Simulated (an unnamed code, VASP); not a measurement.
## Cu: VASP beside the unnamed code

The input POSCAR:

```
Cu
1.0
   -1.4788631530      1.4788631530      1.3416794138
    1.4788631530     -1.4788631530      1.3416794138
    1.4788631530      1.4788631530     -1.3416794138
Cu
1
Direct
    0.0000000000      0.0000000000      0.0000000000
```

The input INCAR.step1:

```
SYSTEM = Cu
PREC = Accurate
ENCUT = 520
ISMEAR = 0
SIGMA = 0.15
LREAL = .False.
LASPH = .True.
NELM = 60
NBANDS = 12
GGA = PE
ALGO = Normal
EDIFF = 1E-4
LWAVE = .True.
LCHARG = .False.
```

The input INCAR.step2:

```
SYSTEM = Cu
PREC = Accurate
ENCUT = 520
EDIFF = 1E-6
ISMEAR = 0
SIGMA = 0.15
LREAL = .False.
LASPH = .True.
NELM = 60
ALGO = Normal
ISIF = 2
LWAVE = .False.
LCHARG = .True.
METAGGA = R2SCAN
LMIXTAU = .True.
LELF = .True.
LVHAR = .True.
NBANDS = 12
ISTART = 1
```

File KPOINTS:

```
Automatic mesh
0
Gamma
  24 24 24
  0 0 0
```

Input for the unnamed code:

```yaml
crystal:
  lattice:
    - [-1.478863153, 1.478863153, 1.3416794138]
    - [1.478863153, -1.478863153, 1.3416794138]
    - [1.478863153, 1.478863153, -1.3416794138]
  atoms:
    - { symbol: Cu, position: [0.0, 0.0, 0.0] }
basis:
  ecutwfc: 500
kpoints:
  mp_grid: { grid: [24, 24, 24] }
hamiltonian:
  xc: r2scan
scf:
  occupations: { method: gaussian, width: 0.15 }
output:
  forces: true
  stress: true
  eigenvalues: true
```

Change from the starting cell: strain +0.025 along x and y, -0.025 along z, atoms carried along.

Alike in both runs: task single point; functional r2SCAN; k mesh 24 × 24 × 24; occupations gaussian, width 0.15 eV; no spin polarisation.

```csv
,VASP,unnamed code
version,VASP 6.6.1,unnamed code
potentials or method,"VASP PAW PBE potentials, release 64 (Cu)","scalar-relativistic, plane waves, PAW"
plane-wave cutoff (eV),520,500
valence electrons in the cell,11,19
```

|  | VASP | unnamed code | unnamed code less VASP |
| --- | --- | --- | --- |
| gap on the k mesh at the Fermi level (eV) | none | none | - |
| pressure (GPa) | -2.6 | -3.2 | -0.54 |
| traceless stress, the component that is largest in VASP (GPa) | 0.73 | 0.69 | -0.039 |

VASP's potentials were made for PBE, not for r2SCAN. A gap of «none» marks a metal or a gap that the smearing closes. VASP's potentials hold 11 valence electrons a cell and the unnamed code's 19, so a difference there can come from the potentials and not from the codes.

Time and hardware:

|  | VASP | unnamed code |
| --- | --- | --- |
| wall time | not given | 15 s |
| run on | 1 core | 1 thread |
| processor | Intel Xeon 8259CL | Intel Xeon at 2.7 GHz |
| launch command | `mpirun -np 1 vasp_std > vasp.out` | `dft run input.yaml --threads 1 --pin off --max-ram 2560MiB --backend cpu --events-out ev --progress --plain --runs-dir out` |

Each time is that of a single run on a host shared with other jobs, which can slow it. A time includes anything else that the run computed. The unnamed code was a development build.
